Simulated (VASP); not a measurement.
Wanted: the native input for a VASP 6.6.1 run.

- Task: relaxation of cell and atoms
- Functional: PBE
- Potentials or basis: VASP PAW PBE potentials, release 64 (C, O)
- Cutoff: 600 eV
- k mesh: 4 × 4 × 4
- Occupations: gaussian, width 0.1 eV
- Spin: no spin polarisation
- Dipole correction: no
- Further INCAR settings: ALGO = Normal; EDIFF = 1e-07; IBRION = 2; EDIFFG = -0.04; NSW = 90; ISIF = 3

The structure of CO lies in POSCAR:

```
CO
1.0
    5.6300000000      0.0000000000      0.0000000000
    0.0000000000      5.6300000000      0.0000000000
    0.0000000000      0.0000000000      5.6300000000
C O
4 4
Direct
    0.9580000000      0.9580000000      0.9580000000
    0.5420000000      0.0420000000      0.4580000000
    0.4580000000      0.5420000000      0.0420000000
    0.0420000000      0.4580000000      0.5420000000
    0.0670000000      0.0670000000      0.0670000000
    0.4330000000      0.9330000000      0.5670000000
    0.5670000000      0.4330000000      0.9330000000
    0.9330000000      0.5670000000      0.4330000000
```

These files were run (other wordings do the same):

INCAR

```
PREC = Accurate
ENCUT = 600
EDIFF = 1E-7
ISMEAR = 0
SIGMA = 0.1
LREAL = F
LASPH = T
NELM = 120
ALGO = Normal
ISIF = 3
LWAVE = F
LCHARG = F
GGA = PE
IBRION = 2
NSW = 90
EDIFFG = -0.04
GGA_COMPAT = F
NELMIN = 4
```

KPOINTS

```
regular mesh
0
Gamma
  4 4 4
```

Potentials or basis: VASP PAW PBE potentials, release 64 (C, O).

Launch:

```sh
$ cat potpaw_PBE.64/C/POTCAR potpaw_PBE.64/O/POTCAR > POTCAR
$ mpirun -np 1 vasp_std > vasp.out
```

Results of the run:

```json
{
  "Relaxed volume": "26.79 Å³/atom",
  "Relaxed cell": "a = 5.984 Å, b = 5.984 Å, c = 5.984 Å, α = 90.00°, β = 90.00°, γ = 90.00°",
  "Space group after relaxing (to 0.1 Å)": "P2_13 (No. 198)",
  "Pressure after relaxing": "0.0 GPa",
  "Largest force after relaxing": "0.019 eV/Å",
  "Band gap on the k mesh": "6.18 eV"
}
```

Caveat: the volume moved by over 15 % at a fixed basis, so the end points are rough; this functional lacks dispersion, which holds the molecules together, so the pressure and a relaxed volume are unreliable.

Run time: 36 min on 1 thread of Oxide Virtual Turin-like Processor, with other jobs on the host, peak memory 0.31 GiB.
